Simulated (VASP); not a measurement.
# AlAs: single point with PBE+D3(BJ)

AlAs, a slab with vacuum:

```
Al As
1.0
     4.03816    0.00000    0.00000
    -2.01908    3.49715    0.00000
     0.00000    0.00000   18.41728
Al As
2 2
Direct
  0.33333 0.66667 0.26924
  0.33333 0.66667 0.49993
  0.66667 0.33333 0.24434
  0.66667 0.33333 0.47502
```

This cell differs from its parent crystal: layers slid over each other.

| Quantity | Value |
| --- | --- |
| Program | VASP 6.6.1 |
| Task | single point |
| Functional | PBE |
| Dispersion | D3(BJ) |
| Potentials or basis | VASP PAW PBE potentials, release 64 (Al, As) |
| Cutoff | 400 eV |
| k mesh | 9 × 9 × 1 |
| Occupations | gaussian, width 0.05 eV |
| Spin | no spin polarisation |
| Dipole correction | yes |
| Further INCAR settings | ALGO = Normal; EDIFF = 1e-06; NBANDS = 16; NELMDL = -8 |

* Largest force: 0.080 eV/Å
* Band gap on the k mesh: 0.79 eV (least direct gap 0.88 eV)
* Dispersion energy per atom: -0.177 eV

Forces in eV/Å, atoms in the order of the input:
```
Al   0.000  0.000  0.006
Al   0.000  0.000  0.080
As   0.000  0.000 -0.061
As   0.000  0.000 -0.024
```

Levels at points of the mesh, in eV from the valence-band top:
| k point | band 6 | band 7 | band 8 | band 9 | band 10 | band 11 |
| --- | --- | --- | --- | --- | --- | --- |
| (0.00, 0.00, 0.00) | -1.48 | -0.71 | -0.71 | 0.79 | 1.77 | 2.85 |

Run time: 33 s on 1 thread of Intel(R) Xeon(R) 6975P-C (Granite Rapids) (shared host), peak memory 0.29 GiB.

Caveat: the cell differs from its parent crystal (layers slid over each other).
